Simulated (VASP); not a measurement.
# Al27H4C in VASP: a series of runs

Runs on Al27H4C. Level: PBEsol. Tasks: single point.

All numbers are computed with VASP 6.6.1; they aren't measurements. Logs are shortened: lines on timing, memory, paths and dates and some standing lists are left out, and cuts for length are marked.

### 1 The cell of the first run

The cell holds a slab with vacuum, 32 atoms: a = 8.591 Å, b = 8.591 Å, c = 19.050 Å, α = 90.00°, β = 90.00°, γ = 90.00°.

### 2 Single point, PBEsol

INCAR

```
SYSTEM = Al27H4C
PREC     = Accurate       ! precision mode
ENCUT    = 520            ! plane-wave cutoff, eV
EDIFF    = 1E-6           ! SCF threshold, eV
ISMEAR   = -1             ! smearing method
SIGMA    = 0.15           ! smearing width, eV
LREAL    = Auto         
LASPH    = .True.         ! aspherical terms in the spheres
NELM     = 120            ! most SCF steps
ALGO     = Normal         ! electronic algorithm
ISIF     = 2              ! what is computed and relaxed
LWAVE    = .False.        ! write WAVECAR
LCHARG   = .False.        ! write CHGCAR
GGA      = PS             ! functional
NBANDS   = 66             ! bands
GGA_COMPAT= .False.      
NELMDL   = -8
```

KPOINTS

```
Automatic mesh
0
Gamma
  1 1 1
  0 0 0
```

POSCAR

```
Al27H4C
1.0
    8.5913470000      0.0000000000      0.0000000000
    0.0000000000      8.5913470000      0.0000000000
    0.0000000000      0.0000000000     19.0500000000
Al C H
27 1 4
Direct
    0.0000000000      0.0000000000      0.0524934383
    0.3333353897      0.0000000000      0.0524934383
    0.6666707793      0.0000000000      0.0524934383
    0.0000000000      0.3333353897      0.0524934383
    0.3333353897      0.3333353897      0.0524934383
    0.6666707793      0.3333353897      0.0524934383
    0.0000000000      0.6666707793      0.0524934383
    0.3333353897      0.6666707793      0.0524934383
    0.6666707793      0.6666707793      0.0524934383
    0.1694146448      0.1561571195      0.1376430446
    0.5072080082      0.1572512436      0.1372073491
    0.8254235337      0.1572745228      0.1376587927
    0.1691469335      0.5107697315      0.1375905512
    0.5071847290      0.5098036431      0.1369816273
    0.8255399299      0.5096057696      0.1376587927
    0.1675523058      0.8325702594      0.1400577428
    0.5035182492      0.8326168178      0.1383412073
    0.8301492187      0.8328961687      0.1389868766
   -0.0043764965      0.0008264129      0.2254540682
    0.3411106547     -0.0027120311      0.2271443570
    0.6659607626     -0.0045976492      0.2309291339
   -0.0067276994      0.3334052274      0.2116010499
    0.3436713707      0.3339290102      0.2138110236
    0.6681490109      0.3340803252      0.2238740157
   -0.0048770001      0.6647269631      0.2258740157
    0.3412154113      0.6674622734      0.2277900262
    0.6657745287      0.6704187364      0.2313753281
    0.2188131849      0.3263632583      0.4110078740
    0.1959296953      0.4293389616      0.3789291339
    0.1476252792      0.3312286187      0.4587559055
    0.1897606976      0.2224680251      0.3806719160
    0.3421814996      0.3232205613      0.4251391076
```

Potentials or basis: VASP PAW PBE potentials, release 64 (Al, C, H).

Run with:

```sh
> cat potpaw_PBE.64/Al/POTCAR potpaw_PBE.64/C/POTCAR potpaw_PBE.64/H/POTCAR > POTCAR
> mpirun -np 1 vasp_gam > vasp.out
```

OUTCAR:

```text
SYSTEM = Al27H4C
   PREC = Accurate
   ENCUT = 520
   EDIFF = 1E-6
   ISMEAR = -1
   LREAL = Auto
   LASPH = .True.
   NELM = 120
   ISIF = 2
   GGA = PS
   NELMDL = -8

 ion  position               nearest neighbor table
   1  0.000  0.000  0.052-  10 2.56  12 2.59  18 2.63  16 2.63   3 2.86   7 2.86   4 2.86   2 2.86
                            19 3.30
   2  0.333  0.000  0.052-  10 2.53  11 2.58  17 2.62  16 2.62   8 2.86   3 2.86   5 2.86   1 2.86
                            20 3.33
   3  0.667  0.000  0.052-  11 2.51  12 2.51  17 2.59  18 2.60   1 2.86   9 2.86   2 2.86   6 2.86
[... 37 lines left out ...]
  22  0.993  0.333  0.212-  15 2.52  12 2.52  13 2.57  10 2.57  24 2.80  25 2.86  19 2.87  23 3.01
                             4 3.03
  23  0.344  0.334  0.214-  14 2.53  11 2.53  13 2.58  10 2.58  24 2.79  26 2.88  20 2.90  22 3.01
                             5 3.07
  24  0.668  0.334  0.224-  15 2.61  12 2.61  14 2.63  11 2.64  23 2.79  22 2.80  27 2.89  21 2.91
                             6 3.26
  25  0.995  0.665  0.226-  15 2.59  13 2.61  18 2.61  16 2.64  27 2.83  22 2.86  19 2.89  26 2.97
                             7 3.30
  26  0.341  0.667  0.228-  14 2.62  17 2.62  13 2.64  16 2.65  27 2.79  20 2.83  23 2.88  25 2.97
                             8 3.34
  27  0.666  0.670  0.231-  15 2.64  14 2.64  17 2.65  18 2.65  26 2.79  21 2.79  25 2.83  24 2.89

  28  0.219  0.326  0.411-  31 1.09  29 1.09  32 1.09  30 1.10
  29  0.196  0.429  0.379-  28 1.09
  30  0.148  0.331  0.459-  28 1.10
  31  0.190  0.222  0.381-  28 1.09
  32  0.342  0.323  0.425-  28 1.09

  LATTYP: Found a simple tetragonal cell.
 ALAT       =     8.5913470000
 C/A-ratio  =     2.2173472914

  Lattice vectors:

 A1 = (   8.5913470000,   0.0000000000,   0.0000000000)
 A2 = (   0.0000000000,   8.5913470000,   0.0000000000)
 A3 = (   0.0000000000,   0.0000000000,  19.0500000000)

Analysis of symmetry for initial positions (statically):
=====================================================================
 Subroutine PRICEL returns:
 Original cell was already a primitive cell.

 Routine SETGRP: Setting up the symmetry group for a
 simple tetragonal supercell.

 Subroutine GETGRP returns: Found  1 space group operations
 (whereof  1 operations were pure point group operations)
 out of a pool of 16 trial point group operations.

The static configuration has the point symmetry C_1 .

Analysis of symmetry for dynamics (positions and initial velocities):
=====================================================================
[... 151 lines left out ...]
   NFREE  =      0    steps in history (QN), initial steepest desc. (CG)
   ISIF   =      2    stress and relaxation
   ISYM   =      2    0-nonsym 1-usesym 2-fastsym
   POTIM  = 0.5000    time-step for ionic-motion
   TEBEG  =    0.0;   TEEND  =   0.0 temperature during run
   PSTRESS=    0.0 pullay stress
   NELECT =      89.0000    total number of electrons
   NUPDOWN=      -1.0000    fix difference up-down
   EMIN   =  10.00;   EMAX   =-10.00  energy-range for DOS
   EFERMI =   0.00;   METHOD = LEGACY
   ISMEAR =    -1;   SIGMA  =   0.15  broadening in eV -4-tet -1-fermi 0-gaus
   EFERMI_NEDOS =   21; number of points for ismear=-14 and -15
   IALGO  =     38    algorithm
   IMIX   =      4    mixing-type and parameters
     AMIX     =   0.40;   BMIX     =  1.00
     AMIX_MAG =   1.60;   BMIX_MAG =  1.00
  volume/ion in A,a.u.               =      43.94       296.53
  Fermi-wavevector in a.u.,A,eV,Ry     =   0.652428  1.232909  5.791480  0.425662
  Thomas-Fermi vector in A             =   1.722345
   LORBIT       =      0    0 simple, 1 ext, 2 COOP (PROOUT), +10 PAW based schemes
   GGA     = PS    functional components
   LHFCALC =     F    Hartree Fock is set to
   AEXX    =    0.0000 exact exchange contribution
   IVDW    =     0    specifies the selected vdW correction
   LEPSILON=     F    determine dielectric tensor
   LRPA    =     F    only Hartree local field effects (RPA)
 non-spin polarized calculation
  energy-cutoff  :      520.00
  volume of cell :     1406.10
 maximum number of plane-waves:     18932
 NGX is ok and might be reduce to    64

 number of electron      89.0000001 magnetization

 Free energy of the ion-electron system (eV)
  ---------------------------------------------------
  ext. energy  EPLUGINS =         0.00000000
  ---------------------------------------------------
  free energy    TOTEN  =      -117.83286435 eV

  energy without entropy =     -116.58574657  energy(sigma->0) =     -117.20930546

 E-fermi :  -0.4733     XC(G=0):  -4.2839

 val. band max:       -0.7588788211   @ k =   0.0000   0.0000   0.0000
 cond. band min:      -0.3783292264   @ k =   0.0000   0.0000   0.0000
 fundamental gap:      0.3805495947
 Fermi energy:        -0.4732984714

 k-point     1 :       0.0000    0.0000    0.0000
  band No.  band energies     occupation
      1     -13.1672      2.00000
      2     -11.3373      2.00000
      3      -9.4297      2.00000
      4      -9.3682      2.00000
      5      -9.3609      2.00000
      6      -9.2994      2.00000
[... 48 lines left out ...]
     55       0.8601      0.00028
     56       0.9876      0.00012
 [bands above 56 left out]

------------------------ aborting loop because EDIFF is reached ----------------------------------------

  FORCE on cell =-STRESS in cart. coord.  units (eV):
  Direction    XX          YY          ZZ          XY          YZ          ZX
  --------------------------------------------------------------------------------------
  -------------------------------------------------------------------------------------
  Total       32.0512722     32.1983000     12.2660043      0.0319730      0.0599768     -0.3468071
  in kB       36.5206379     36.6881679     13.9764281      0.0364314      0.0683403     -0.3951673
  external PRESSURE =      29.0617446 kB  Pullay stress =       0.0000000 kB

 VOLUME and BASIS-vectors are now :
 -----------------------------------------------------------------------------
  energy-cutoff  :      520.00
  volume of cell :     1406.10
      direct lattice vectors                 reciprocal lattice vectors
     8.591347000  0.000000000  0.000000000     0.116396183  0.000000000  0.000000000
     0.000000000  8.591347000  0.000000000     0.000000000  0.116396183  0.000000000
     0.000000000  0.000000000 19.050000000     0.000000000  0.000000000  0.052493438

 POSITION                                       TOTAL-FORCE (eV/Angst)
 -----------------------------------------------------------------------------------
      0.00000      0.00000      1.00000        -0.103730     -0.262358     -0.440185
      2.86380      0.00000      1.00000         0.144085     -0.313524     -0.582484
      5.72760      0.00000      1.00000         0.012494     -0.478088     -1.097775
      0.00000      2.86380      1.00000        -0.074944      0.002988      0.297137
      2.86380      2.86380      1.00000         0.130453      0.001477      0.151304
      5.72760      2.86380      1.00000        -0.006144      0.001498     -0.299148
[... 24 lines left out ...]
      1.63030      1.91130      7.25180        -0.079861     -0.230953     -0.111027
      2.93980      2.77690      8.09890         0.167414     -0.000279      0.041193
 -----------------------------------------------------------------------------------
    total drift:                                0.003418     -0.010918      0.001236

  FREE ENERGIE OF THE ION-ELECTRON SYSTEM (eV)
  ---------------------------------------------------
  free  energy   TOTEN  =      -117.8328643531 eV

  energy  without entropy=     -116.5857465718  energy(sigma->0) =     -117.20930546
```

stdout:

```text
POSCAR found type information on POSCAR AlC H
 POSCAR found :  3 types and      32 ions
 scaLAPACK will be used
 -----------------------------------------------------------------------------
|                                                                             |
|                                                                             |
|     You enforced a specific xc type in the INCAR file but a different       |
|     I HOPE YOU KNOW WHAT YOU ARE DOING!                                     |
|                                                                             |
 -----------------------------------------------------------------------------

 LDA part: xc-table for (Slater+PW92), standard interpolation
 POSCAR, INCAR and KPOINTS ok, starting setup
 FFT: planning ... GRIDC
 FFT: planning ... GRID_SOFT
 FFT: planning ... GRID
 WAVECAR not read
 entering main loop
```

Run time: 6 min. Hardware: 1 thread of Intel Xeon 8481C, shared host; peak memory 1 GiB.

What came out:

```yaml
Free_energy: -117.8329 eV
Largest_force: 1.240 eV/Å
Band_gap_on_the_k_mesh: zero (an odd number of electrons rules out a gap without spin polarisation)
```

Forces in eV/Å, atoms in the order of the input:
```
Al  -0.104 -0.262 -0.440
Al   0.144 -0.314 -0.582
Al   0.012 -0.478 -1.098
Al  -0.075  0.003  0.297
Al   0.130  0.001  0.151
Al  -0.006  0.001 -0.299
Al  -0.116  0.254 -0.494
Al   0.132  0.305 -0.627
Al   0.036  0.474 -1.145
Al  -0.014  0.237  0.167
Al  -0.096  0.205  0.165
Al   0.071  0.170  0.016
Al  -0.002 -0.249  0.162
Al  -0.094 -0.220  0.180
Al   0.067 -0.172 -0.008
Al   0.021  0.011  0.090
Al  -0.039  0.012  0.107
Al   0.011  0.004  0.063
Al   0.075 -0.130  0.375
Al  -0.106 -0.018  0.304
Al   0.020  0.000  0.250
Al   0.253 -0.007  0.652
Al  -0.229 -0.019  0.583
Al  -0.091 -0.022  0.236
Al   0.085  0.151  0.373
Al  -0.108  0.052  0.284
Al   0.025  0.016  0.240
C   -0.001  0.037  0.144
H   -0.041  0.212 -0.129
H   -0.049 -0.021  0.054
H   -0.080 -0.231 -0.111
H    0.167  0.000  0.041
```

Caveat: the k points lie up to 0.73 Å⁻¹ apart, too coarse for converged energies and pressures of a metal; there is no dipole correction, which matters where the two faces differ; the PAW data sets were made with another functional, which shifts forces and pressure a little.

### 3 Single point, PBEsol

INCAR

```
PREC = Accurate
ENCUT = 520
EDIFF = 1E-6
ISMEAR = -1
SIGMA = 0.15
LREAL = Auto
LASPH = T
NELM = 120
ALGO = Normal
ISIF = 2
LWAVE = F
LCHARG = T
GGA = PS
LELF = T
LVHAR = T
NBANDS = 66
GGA_COMPAT = F
NELMDL = -8
```

KPOINTS

```
regular mesh
0
Gamma
  1 1 1
```

POSCAR

```
Al27H4C
1.0
    8.5913470000      0.0000000000      0.0000000000
    0.0000000000      8.5913470000      0.0000000000
    0.0000000000      0.0000000000     19.0500000000
Al C H
27 1 4
Direct
    0.0000000000      0.0000000000      0.0524934383
    0.3333353897      0.0000000000      0.0524934383
    0.6666707793      0.0000000000      0.0524934383
    0.0000000000      0.3333353897      0.0524934383
    0.3333353897      0.3333353897      0.0524934383
    0.6666707793      0.3333353897      0.0524934383
    0.0000000000      0.6666707793      0.0524934383
    0.3333353897      0.6666707793      0.0524934383
    0.6666707793      0.6666707793      0.0524934383
    0.1666560552      0.1666793345      0.1577060367
    0.5000729222      0.1666909741      0.1577375328
    0.8332569968      0.1666211364      0.1576745407
    0.1666676948      0.5000147241      0.1576955381
    0.5000729222      0.4999681656      0.1577375328
    0.8332569968      0.5000496430      0.1576745407
    0.1666793345      0.8333151949      0.1577427822
    0.4999099676      0.8333501138      0.1577532808
    0.8334083119      0.8333268345      0.1577427822
    0.0000232792     -0.0000814773      0.2580472441
    0.3333004708      0.0000349189      0.2580209974
    0.6666707793      0.0000232792      0.2579842520
   -0.0001629547      0.3333586689      0.2580629921
    0.3335332632      0.3333353897      0.2580209974
    0.6666707793      0.3333237500      0.2580419948
    0.0000349189      0.6667173378      0.2580419948
    0.3332888312      0.6666242209      0.2580157480
    0.6666707793      0.6666591397      0.2579737533
    0.0910800134      0.3216259336      0.4176220472
    0.1445989785      0.4294786371      0.3979475066
   -0.0303328454      0.3150611889      0.3991863517
    0.1561687591      0.2207919201      0.3974540682
    0.0927677581      0.3220100410      0.4752388451
```

Potentials or basis: VASP PAW PBE potentials, release 64 (Al, C, H).

Run with:

```sh
> cat potpaw_PBE.64/Al/POTCAR potpaw_PBE.64/C/POTCAR potpaw_PBE.64/H/POTCAR > POTCAR
> mpirun -np 1 vasp_gam > vasp.out
```

It took 4 min on 1 thread of Intel Xeon 8481C, shared host; peak memory 1 GiB.

Results (log left out):

```
Free energy            : -118.2938 eV
Largest force          : 0.238 eV/Å
Band gap on the k mesh : zero (an odd number of electrons rules out a gap without spin polarisation)
```

Forces on the atoms (eV/Å):
```
Al   0.005 -0.018  0.182
Al  -0.012  0.002  0.186
Al   0.008  0.027  0.200
Al   0.013 -0.002  0.222
Al   0.000 -0.005  0.191
Al  -0.013 -0.004  0.176
Al   0.004  0.020  0.177
Al  -0.017  0.003  0.191
Al   0.014 -0.024  0.204
Al  -0.002  0.014 -0.129
Al   0.011 -0.001 -0.135
Al  -0.008  0.002 -0.143
Al  -0.004 -0.010 -0.133
Al   0.011  0.001 -0.145
Al  -0.006  0.002 -0.146
Al   0.005 -0.004 -0.128
Al  -0.004 -0.001 -0.125
Al   0.001 -0.004 -0.127
Al  -0.001 -0.016 -0.076
Al  -0.001 -0.002 -0.056
Al   0.002 -0.004 -0.056
Al  -0.038  0.003 -0.235
Al   0.045 -0.001 -0.123
Al   0.002 -0.003 -0.057
Al   0.000  0.014 -0.068
Al   0.000  0.002 -0.053
Al   0.000  0.007 -0.055
C   -0.001  0.027  0.072
H    0.014  0.040 -0.001
H   -0.034 -0.005  0.053
H    0.012 -0.033  0.028
H   -0.001 -0.027  0.110
```

Levels at points of the mesh, in eV from the Fermi level:
```tsv
k point	band 41	band 42	band 43	band 44	band 45	band 46	band 47	band 48
(0.00, 0.00, 0.00)	-0.39	-0.38	-0.38	-0.36	0.24	0.24	0.24	0.24
```

Caveat: the k points lie up to 0.73 Å⁻¹ apart, too coarse for converged energies and pressures of a metal; there is no dipole correction, which matters where the two faces differ; the PAW data sets were made with another functional, which shifts forces and pressure a little.

The gap in the log of VASP goes by the Fermi energy; the results here count the filled bands.